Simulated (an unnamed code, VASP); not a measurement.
Two plane-wave programs on Tc

Contents of POSCAR:

```
Tc
1.0
    0.0000000000      1.9500000000      1.9500000000
    1.9500000000      0.0000000000      1.9500000000
    1.9500000000      1.9500000000      0.0000000000
Tc
1
Direct
    0.0000000000      0.0000000000      0.0000000000
```

INCAR.step1

```
SYSTEM = Tc
ALGO = Normal
EDIFF = 1E-4
ENCUT = 520
GGA = PE
ISMEAR = -1
LASPH = .True.
LCHARG = .False.
LREAL = .False.
LWAVE = .True.
NBANDS = 12
NELM = 80
PREC = Accurate
SIGMA = 0.05
```

Contents of INCAR.step2:

```
SYSTEM = Tc
ALGO = Normal
EDIFF = 1E-7
ENCUT = 520
ISIF = 2
ISMEAR = -1
ISTART = 1
LASPH = .True.
LCHARG = .False.
LMIXTAU = .True.
LREAL = .False.
LWAVE = .False.
METAGGA = R2SCAN
NBANDS = 12
NELM = 80
PREC = Accurate
SIGMA = 0.05
```

File KPOINTS:

```
k-points
0
Gamma
  7 7 7
  0 0 0
```

File input.yaml:

```yaml
crystal:
  lattice:
    - [0.0, 1.95, 1.95]
    - [1.95, 0.0, 1.95]
    - [1.95, 1.95, 0.0]
  atoms:
    - { symbol: Tc, position: [0.0, 0.0, 0.0] }
hamiltonian:
  xc: r2scan
  pseudopotentials: { kind: paw }
kpoints:
  mp_grid: { grid: [7, 7, 7] }
scf:
  occupations: { method: fermi_dirac, width: 0.05 }
  n_extra_bands: 6
output:
  forces: true
  stress: true
  eigenvalues: true
  dos: { projected: true, de: 0.05, nscf_kmesh: { grid: [11, 11, 11] } }
```

Alike in both runs: functional r2SCAN; k mesh 7 × 7 × 7; occupations fermi-dirac, width 0.05 eV; no spin polarisation.

```csv
,VASP,unnamed code
version,VASP 6.6.1,unnamed code
potentials or method,"VASP PAW PBE potentials, release 64 (Tc_pv)",unnamed-code PAW earlier set
plane-wave cutoff (eV),520,500
valence electrons in the cell,13,15
task,single point,projected density of states
```

The unnamed code gave:

```
gap on the k mesh at the Fermi level (eV) : none
pressure (GPa)                            : -11.0
```

Problem. What did VASP give for the same quantities?

Solution. gap on the k mesh at the Fermi level (eV): none; pressure (GPa): -10.7.

VASP's potentials were made for PBE, not for r2SCAN. A gap of «none» marks a metal or a gap that the smearing closes. The functional is the same, so the differences come from potentials, cutoffs and numerics. VASP's potentials hold 13 valence electrons a cell and the unnamed code's 15, so a difference there can come from the potentials and not from the codes.

The k mesh is coarse, so the values compare programs but aren't converged.

Cost of the runs:

- unnamed code: 1.1 s of wall time on 2 threads of an Arm Neoverse V1, started by `dft run input.yaml --threads 2 --pin off --max-ram 5632MiB --backend cpu --events-out ev --progress --plain --runs-dir out`.

Each time is that of a single run on a shared host, so it is rough. A run may also have computed things that aren't shown. The unnamed code was a development build. These times show the scale of the cost.
